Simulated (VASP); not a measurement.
Here is a VASP 6.6.1 calculation.

INCAR

```
SYSTEM = Al
PREC = Accurate
ENCUT = 520
EDIFF = 1E-7
ISMEAR = 0
SIGMA = 0.1
LREAL = .False.
LASPH = .True.
NELM = 60
ALGO = Normal
ISIF = 2
LWAVE = .False.
LCHARG = .True.
LDIPOL = .True.
IDIPOL = 3
DIPOL = 0.5 0.5 0.500
GGA = PE
LELF = .True.
LVHAR = .True.
LVACPOTAV = .True.
ISYM = 0
NBANDS = 32
```

KPOINTS

```
Automatic mesh
0
Gamma
  9 8 1
  0 0 0
```

File POSCAR:

```
Al
1.0
    4.0406222370      0.0000000000      0.0000000000
   -2.0203111185      4.5175529967      0.0000000000
    0.0000000000      0.0000000000     25.8421271921
Al
13
Direct
    0.7035762354      0.4028308758      0.2933750336
    0.4040779854      0.8061427355      0.3187897759
    0.1004718366      0.1994662503      0.3583017695
    0.8038976028      0.6048035336      0.3941992031
    0.5000125473     -0.0028208396      0.4284997496
    0.1993260064      0.3969189887      0.4641922075
    0.8999999950      0.7999999899      0.4999999971
    0.6006739775      0.2030809830      0.5358077954
    0.2999874393      0.6028208213      0.5715002610
   -0.0038975734     -0.0048034186      0.6058008048
    0.6995281656      0.4005337089      0.6416982549
    0.3959219828      0.7938571207      0.6812102112
    0.0964237993      0.1971692506      0.7066249366
```

Potentials or basis: VASP PAW PBE potentials, release 64 (Al).

Run with:

```console
$ cat potpaw_PBE.64/Al/POTCAR > POTCAR
$ mpirun -np 1 vasp_std > vasp.out
```

**Question.** What does it give for the band gap on the k mesh?

**Answer.** Zero (an odd number of electrons rules out a gap without spin polarisation).

**Question.** Estimate the largest force.

**Answer.** 0.014 eV/Å.

Forces in eV/Å, atoms in the order of the input:
```
Al   0.000  0.001 -0.014
Al   0.001 -0.002 -0.005
Al   0.000  0.000  0.000
Al  -0.001  0.007  0.008
Al  -0.001 -0.005  0.006
Al   0.001  0.004  0.007
Al   0.000  0.000  0.000
Al  -0.001 -0.004 -0.007
Al   0.001  0.005 -0.006
Al   0.001 -0.007 -0.008
Al   0.000  0.000  0.000
Al  -0.001  0.002  0.005
Al   0.000 -0.001  0.014
```

Run time: the PBE single point behind this (13 atoms in its input) took 10 min on one MPI rank of Intel Xeon 6975P-C (Granite Rapids). The host was shared with other jobs.
